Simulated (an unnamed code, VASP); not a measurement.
**PtS2 in VASP and in the unnamed code**

```xyz
6
Lattice="3.5415 0.0000 0.0000 -1.7708 3.0671 0.0000 0.0000 0.0000 22.4671" Properties=species:S:1:pos:R:3 pbc="T T T"
S     1.7708    1.0224    4.5000
S     0.0000    2.0447    6.9835
S    -0.2951    2.5559   10.8235
S    -2.0659    3.5782   13.3071
Pt    0.0000    0.0000    5.7418
Pt   -2.0659    1.5335   12.0653
```

Alike in both runs: task single point; functional PBE; dispersion D3(BJ); k mesh 9 × 9 × 1; occupations gaussian, width 0.05 eV; no spin polarisation.

|  | VASP | unnamed code |
| --- | --- | --- |
| version | VASP 6.6.1 | unnamed code |
| potentials or method | VASP PAW PBE potentials, release 64 (S, Pt) | scalar-relativistic, plane waves, PAW |
| plane-wave cutoff (eV) | 520 | 420 |
| valence electrons in the cell | 44 | 60 |

|  | VASP | unnamed code | unnamed code less VASP |
| --- | --- | --- | --- |
| gap on the k mesh at the Fermi level (eV) | 1.57 | 1.56 | -0.006 |
| least direct gap on the mesh (eV) | 1.66 | 1.65 | -0.006 |
| rms of the force components (eV/Å) | 0.020 | 0.020 | -0.0007 |

VASP's potentials hold 44 valence electrons a cell and the unnamed code's 60, so a difference there can come from the potentials and not from the codes.

Neither program's run includes spin-orbit coupling.

Cost of the runs:

|  | VASP | unnamed code |
| --- | --- | --- |
| wall time | not given | 47 s |
| run on | 1 core | 1 thread |
| processor | AMD EPYC 7R13 (Zen 3) | Arm Neoverse V1 |
| launch command | `mpirun -np 1 vasp_std > vasp.out` | `dft run input.yaml --threads 1 --pin off --max-ram 3072MiB --backend cpu --events-out ev --progress --plain --runs-dir out` |

Each time is that of a single run on a host shared with other jobs, which can slow it. A time includes anything else that the run computed. The unnamed code was a development build. These times show the scale of the cost.
